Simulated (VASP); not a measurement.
# SrO (Fm-3m) in VASP: single point with PBE

Aim: the single point of SrO with PBE.

Program: VASP 6.6.1. These are calculated values, not measurements. Logs are shortened: lines on timing, memory, paths and dates and some standing lists are left out, and cuts for length are marked.

## 1. The cell of the first run

The structure is cubic, space group Fm-3m (No. 225). The conventional cell has a = 5.098 Å, b = 5.098 Å, c = 5.098 Å, α = 90.00°, β = 90.00°, γ = 90.00°. Sr (site symmetry m-3m) has 6 O at 2.55 Å within 3.4 Å. O (site symmetry m-3m) has 6 Sr at 2.55 Å within 3.4 Å.

## 2. Single point, PBE (16.56 Å³/atom)

File INCAR:

```
SYSTEM = SrO
PREC     = Accurate       ! precision mode
ENCUT    = 600            ! plane-wave cutoff, eV
EDIFF    = 1E-6           ! SCF threshold, eV
ISMEAR   = 0              ! smearing method
SIGMA    = 0.02           ! smearing width, eV
LREAL    = .False.        ! projectors in reciprocal space
LASPH    = .True.         ! aspherical terms in the spheres
NELM     = 120            ! most SCF steps
ALGO     = Normal         ! electronic algorithm
ISIF     = 2              ! what is computed and relaxed
LWAVE    = .False.        ! write WAVECAR
LCHARG   = .True.         ! write CHGCAR
GGA      = PE             ! functional
LELF     = .True.         ! ELF
LVHAR    = .True.       
NBANDS   = 15             ! bands
GGA_COMPAT= .False.
```

File KPOINTS:

```
regular mesh
0
Gamma
  8 8 8
  0 0 0
```

File POSCAR:

```
SrO
1.0
    0.0000000000      2.5489000000      2.5489000000
    2.5489000000      0.0000000000      2.5489000000
    2.5489000000      2.5489000000      0.0000000000
Sr O
1 1
Direct
    0.0000000000      0.0000000000      0.0000000000
    0.5000000000      0.5000000000      0.5000000000
```

Potentials or basis: VASP PAW PBE potentials, release 64 (Sr_sv, O).

Started as:

```sh
$ cat potpaw_PBE.64/Sr_sv/POTCAR potpaw_PBE.64/O/POTCAR > POTCAR
$ mpirun -np 1 vasp_std > vasp.out
```

OUTCAR:

```text
SYSTEM = SrO
   PREC = Accurate
   ENCUT = 600
   EDIFF = 1E-6
   ISMEAR = 0
   LREAL = .False.
   LASPH = .True.
   NELM = 120
   ISIF = 2
   GGA = PE

 ion  position               nearest neighbor table
   1  0.000  0.000  0.000-   2 2.55   2 2.55   2 2.55   2 2.55   2 2.55   2 2.55
   2  0.500  0.500  0.500-   1 2.55   1 2.55   1 2.55   1 2.55   1 2.55   1 2.55

  LATTYP: Found a face centered cubic cell.
 ALAT       =     5.0978000000

  Lattice vectors:

 A1 = (   0.0000000000,   2.5489000000,   2.5489000000)
 A2 = (   2.5489000000,   0.0000000000,   2.5489000000)
 A3 = (   2.5489000000,   2.5489000000,   0.0000000000)

Analysis of symmetry for initial positions (statically):
=====================================================================
 Subroutine PRICEL returns:
 Original cell was already a primitive cell.

 Routine SETGRP: Setting up the symmetry group for a
 face centered cubic supercell.

 Subroutine GETGRP returns: Found 48 space group operations
 (whereof 48 operations were pure point group operations)
 out of a pool of 48 trial point group operations.

The static configuration has the point symmetry O_h .

Analysis of symmetry for dynamics (positions and initial velocities):
=====================================================================
 Subroutine PRICEL returns:
 Original cell was already a primitive cell.

 Routine SETGRP: Setting up the symmetry group for a
 face centered cubic supercell.

 Subroutine GETGRP returns: Found 48 space group operations
 (whereof 48 operations were pure point group operations)
 out of a pool of 48 trial point group operations.

The dynamic configuration has the point symmetry O_h .

 Subroutine INISYM returns: Found 48 space group operations
 (whereof 48 operations are pure point group operations),
 and found     1 'primitive' translations

----------------------------------------------------------------------------------------

                                     Primitive cell

  volume of cell :      33.1199

  direct lattice vectors                    reciprocal lattice vectors
     0.000000000  2.548900000  2.548900000    -0.196163051  0.196163051  0.196163051
     2.548900000  0.000000000  2.548900000     0.196163051 -0.196163051  0.196163051
     2.548900000  2.548900000  0.000000000     0.196163051  0.196163051 -0.196163051

  length of vectors
     3.604688949  3.604688949  3.604688949     0.339764370  0.339764370  0.339764370

  position of ions in fractional coordinates (direct lattice)
     0.000000000  0.000000000  0.000000000
     0.500000000  0.500000000  0.500000000

  ion indices of the primitive-cell ions
   primitive index   ion index
                 1           1
                 2           2

----------------------------------------------------------------------------------------

 KPOINTS: regular mesh

Automatic generation of k-mesh.
 Grid dimensions read from file:
 generate k-points for:    8    8    8

 Generating k-lattice:

  Cartesian coordinates                     Fractional coordinates (reciprocal lattice)
    -0.024520381  0.024520381  0.024520381     0.125000000  0.000000000  0.000000000
     0.024520381 -0.024520381  0.024520381     0.000000000  0.125000000  0.000000000
     0.024520381  0.024520381 -0.024520381     0.000000000  0.000000000  0.125000000

  Length of vectors
     0.042470546  0.042470546  0.042470546

  Shift w.r.t. Gamma in fractional coordinates (k-lattice)
     0.000000000  0.000000000  0.000000000

 Subroutine IBZKPT returns following result:
 ===========================================

 Found     29 irreducible k-points:

 Following reciprocal coordinates:
            Coordinates               Weight
  0.000000  0.000000  0.000000      1.000000
  0.125000  0.000000  0.000000      8.000000
  0.250000  0.000000  0.000000      8.000000
  0.375000  0.000000  0.000000      8.000000
  0.500000  0.000000  0.000000      4.000000
  0.125000  0.125000  0.000000      6.000000
[... 16 lines left out ...]
  0.500000  0.250000  0.125000     48.000000
 -0.375000  0.250000  0.125000     24.000000
 [... further k-points ...]
   k-points           NKPTS =     29   k-points in BZ     NKDIM =     29   number of bands    NBANDS=     15
   number of dos      NEDOS =    301   number of ions     NIONS =      2
   total plane-waves  NPLWV =  27000
   dimension x,y,z NGX =    30 NGY =   30 NGZ =   30
   dimension x,y,z NGXF=    60 NGYF=   60 NGZF=   60
   ions per type =               1   1
   NGX,Y,Z   is equivalent  to a cutoff of  13.84, 13.84, 13.84 a.u.
   NGXF,Y,Z  is equivalent  to a cutoff of  27.67, 27.67, 27.67 a.u.
 SYSTEM =  SrO
   PREC   = accura    normal or accurate (medium, high low for compatibility)
   ISTART =      0    job   : 0-new  1-cont  2-samecut
   ICHARG =      2    charge: 1-file 2-atom 10-const
   ISPIN  =      1    spin polarized calculation?
   LNONCOLLINEAR =      F non collinear calculations
   LSORBIT =      F    spin-orbit coupling
   LASPH  =      T    aspherical Exc in radial PAW
   ENCUT  =  600.0 eV  44.10 Ry    6.64 a.u.   7.20  7.20  7.20*2*pi/ulx,y,z
   NELM   =    120;   NELMIN=  2; NELMDL= -5     # of ELM steps
   EDIFF  = 0.1E-05   stopping-criterion for ELM
   LREAL  =      F    real-space projection
   EDIFFG = 0.1E-04   stopping-criterion for IOM
   NSW    =      0    number of steps for IOM
   IBRION =     -1    ionic relax: 0-MD 1-quasi-New 2-CG
   NFREE  =      0    steps in history (QN), initial steepest desc. (CG)
   ISIF   =      2    stress and relaxation
   ISYM   =      2    0-nonsym 1-usesym 2-fastsym
   POTIM  = 0.5000    time-step for ionic-motion
   TEBEG  =    0.0;   TEEND  =   0.0 temperature during run
   PSTRESS=    0.0 pullay stress
   NELECT =      16.0000    total number of electrons
   NUPDOWN=      -1.0000    fix difference up-down
   EMIN   =  10.00;   EMAX   =-10.00  energy-range for DOS
   EFERMI =   0.00;   METHOD = LEGACY
   ISMEAR =     0;   SIGMA  =   0.02  broadening in eV -4-tet -1-fermi 0-gaus
   EFERMI_NEDOS =   21; number of points for ismear=-14 and -15
   IALGO  =     38    algorithm
   IMIX   =      4    mixing-type and parameters
     AMIX     =   0.40;   BMIX     =  1.00
     AMIX_MAG =   1.60;   BMIX_MAG =  1.00
  volume/ion in A,a.u.               =      16.56       111.75
  Fermi-wavevector in a.u.,A,eV,Ry     =   1.284553  2.427453 22.450653  1.650076
  Thomas-Fermi vector in A             =   2.416740
   LORBIT       =      0    0 simple, 1 ext, 2 COOP (PROOUT), +10 PAW based schemes
   GGA     = PE    functional components
   LHFCALC =     F    Hartree Fock is set to
   AEXX    =    0.0000 exact exchange contribution
   IVDW    =     0    specifies the selected vdW correction
   LEPSILON=     F    determine dielectric tensor
   LRPA    =     F    only Hartree local field effects (RPA)
 non-spin polarized calculation
 Gauss-broadening in eV      SIGMA  =   0.02
  energy-cutoff  :      600.00
  volume of cell :       33.12
 maximum number of plane-waves:      1124
 NGX is ok and might be reduce to    30

 number of electron      15.9999998 magnetization

 Free energy of the ion-electron system (eV)
  ---------------------------------------------------
  ext. energy  EPLUGINS =         0.00000000
  ---------------------------------------------------
  free energy    TOTEN  =       -12.01702007 eV

  energy without entropy =      -12.01702007  energy(sigma->0) =      -12.01702007

 E-fermi :   2.0222     XC(G=0): -10.1493

 val. band max:        1.7867674679   @ k =   0.0000   0.0000   0.0000
 cond. band min:       5.0358416753   @ k =   0.5000   0.5000   0.0000
 fundamental gap:      3.2490742074
 Fermi energy:         2.0222024741

 k-point     1 :       0.0000    0.0000    0.0000
  band No.  band energies     occupation
      1     -30.5128      2.00000
      2     -13.3364      2.00000
      3     -12.1222      2.00000
      4     -12.1222      2.00000
      5     -12.1222      2.00000
      6       1.7868      2.00000
      7       1.7868      2.00000
      8       1.7868      2.00000
      9       5.9594      0.00000
     10       8.0544      0.00000
     11       8.0544      0.00000
     12       8.0544      0.00000
     13      10.2807      0.00000
     14      10.2807      0.00000
     15      14.6271      0.00000

 k-point     2 :       0.1250    0.0000    0.0000
  band No.  band energies     occupation
      1     -30.4906      2.00000
      2     -13.7040      2.00000
      3     -12.1351      2.00000
      4     -12.1351      2.00000
      5     -11.8087      2.00000
      6       1.3281      2.00000
      7       1.5797      2.00000
      8       1.5797      2.00000
      9       6.6650      0.00000
     10       7.9053      0.00000
     11       8.3692      0.00000
     12       8.3692      0.00000
     13      10.7060      0.00000
     14      10.7060      0.00000
     15      15.6496      0.00000

 k-point     3 :       0.2500    0.0000    0.0000
  band No.  band energies     occupation
      1     -30.4361      2.00000
      2     -14.2952      2.00000
      3     -12.1659      2.00000
      4     -12.1659      2.00000
      5     -11.3483      2.00000
      6       0.4851      2.00000
      7       1.1345      2.00000
      8       1.1345      2.00000
      9       7.8576      0.00000
     10       8.2190      0.00000
     11       9.2245      0.00000
     12       9.2245      0.00000
     13      11.7660      0.00000
     14      11.7660      0.00000
     15      17.7092      0.00000

 k-point     4 :       0.3750    0.0000    0.0000
  band No.  band energies     occupation
      1     -30.3808      2.00000
      2     -14.7418      2.00000
      3     -12.1961      2.00000
      4     -12.1961      2.00000
      5     -11.0328      2.00000
      6      -0.1848      2.00000
      7       0.7461      2.00000
      8       0.7461      2.00000
      9       8.2009      0.00000
     10       9.7598      0.00000
     11      10.2720      0.00000
     12      10.2720      0.00000
     13      13.0759      0.00000
     14      13.0759      0.00000
     15      17.6344      0.00000
[... 307 lines left out ...]
 k-point    22 :       0.3750    0.2500    0.1250
  band No.  band energies     occupation
      1     -30.3965      2.00000
      2     -14.3216      2.00000
      3     -12.4038      2.00000
      4     -12.2303      2.00000
      5     -11.3959      2.00000
      6       0.2893      2.00000
      7       1.0612      2.00000
      8       1.5146      2.00000
      9       6.8794      0.00000
     10       8.5325      0.00000
     11      10.1283      0.00000
     12      10.5082      0.00000
     13      11.9248      0.00000
     14      12.7909      0.00000
     15      18.6816      0.00000

 k-point    23 :       0.5000    0.2500    0.1250
  band No.  band energies     occupation
      1     -30.3527      2.00000
      2     -14.5006      2.00000
      3     -12.5185      2.00000
      4     -12.3113      2.00000
      5     -11.3250      2.00000
      6       0.2217      2.00000
      7       0.8173      2.00000
      8       1.2657      2.00000
      9       7.4072      0.00000
     10       9.1337      0.00000
     11      10.8791      0.00000
     12      11.0068      0.00000
     13      13.0771      0.00000
     14      14.0748      0.00000
     15      16.4019      0.00000

 k-point    24 :      -0.3750    0.2500    0.1250
  band No.  band energies     occupation
      1     -30.3343      2.00000
      2     -14.5718      2.00000
      3     -12.5429      2.00000
      4     -12.3714      2.00000
      5     -11.2956      2.00000
      6       0.1816      2.00000
      7       0.8981      2.00000
      8       0.9882      2.00000
      9       8.2497      0.00000
     10       8.6240      0.00000
     11      11.3091      0.00000
     12      11.4432      0.00000
     13      13.6154      0.00000
     14      14.9822      0.00000
     15      15.4651      0.00000

 [... further k-points ...]

------------------------ aborting loop because EDIFF is reached ----------------------------------------

  FORCE on cell =-STRESS in cart. coord.  units (eV):
  Direction    XX          YY          ZZ          XY          YZ          ZX
  --------------------------------------------------------------------------------------
  -------------------------------------------------------------------------------------
  Total        1.2415806      1.2415806      1.2415806      0.0000000      0.0000000     -0.0000000
  in kB       60.0616280     60.0616280     60.0616280      0.0000000      0.0000000     -0.0000000
  external PRESSURE =      60.0616280 kB  Pullay stress =       0.0000000 kB

 VOLUME and BASIS-vectors are now :
 -----------------------------------------------------------------------------
  energy-cutoff  :      600.00
  volume of cell :       33.12
      direct lattice vectors                 reciprocal lattice vectors
     0.000000000  2.548900000  2.548900000    -0.196163051  0.196163051  0.196163051
     2.548900000  0.000000000  2.548900000     0.196163051 -0.196163051  0.196163051
     2.548900000  2.548900000  0.000000000     0.196163051  0.196163051 -0.196163051

 POSITION                                       TOTAL-FORCE (eV/Angst)
 -----------------------------------------------------------------------------------
      0.00000      0.00000      0.00000        -0.000000      0.000000      0.000000
      2.54890      2.54890      2.54890         0.000000     -0.000000     -0.000000
 -----------------------------------------------------------------------------------
    total drift:                                0.000000      0.000000      0.000000

  FREE ENERGIE OF THE ION-ELECTRON SYSTEM (eV)
  ---------------------------------------------------
  free  energy   TOTEN  =       -12.0170200693 eV

  energy  without entropy=      -12.0170200693  energy(sigma->0) =      -12.01702007
```

Wall time 28 s (1 thread of Intel Xeon (Emerald Rapids), shared host); peak memory 0.17 GiB.

Results:

| Property | Result |
| --- | --- |
| Free energy | -12.0170 eV |
| Pressure | 6.0 GPa |
| Band gap on the k mesh | 3.25 eV (least direct gap 3.32 eV) |

Levels at points of the mesh, in eV from the valence-band top:
| k point | band 4 | band 5 | band 6 | band 7 | band 8 | band 9 | band 10 | band 11 | band 12 | band 13 |
| --- | --- | --- | --- | --- | --- | --- | --- | --- | --- | --- |
| (0.00, 0.00, 0.00) | -13.91 | -13.91 | 0.00 | 0.00 | 0.00 | 4.17 | 6.27 | 6.27 | 6.27 | 8.49 |
| (0.50, 0.00, 0.00) | -14.00 | -12.71 | -2.22 | -1.19 | -1.19 | 6.67 | 8.67 | 9.00 | 9.00 | 12.17 |
| (0.50, 0.50, 0.00) | -14.31 | -14.31 | -0.39 | -0.07 | -0.07 | 3.25 | 8.00 | 10.35 | 10.62 | 11.30 |

Caveat: the cell stands under pressure.
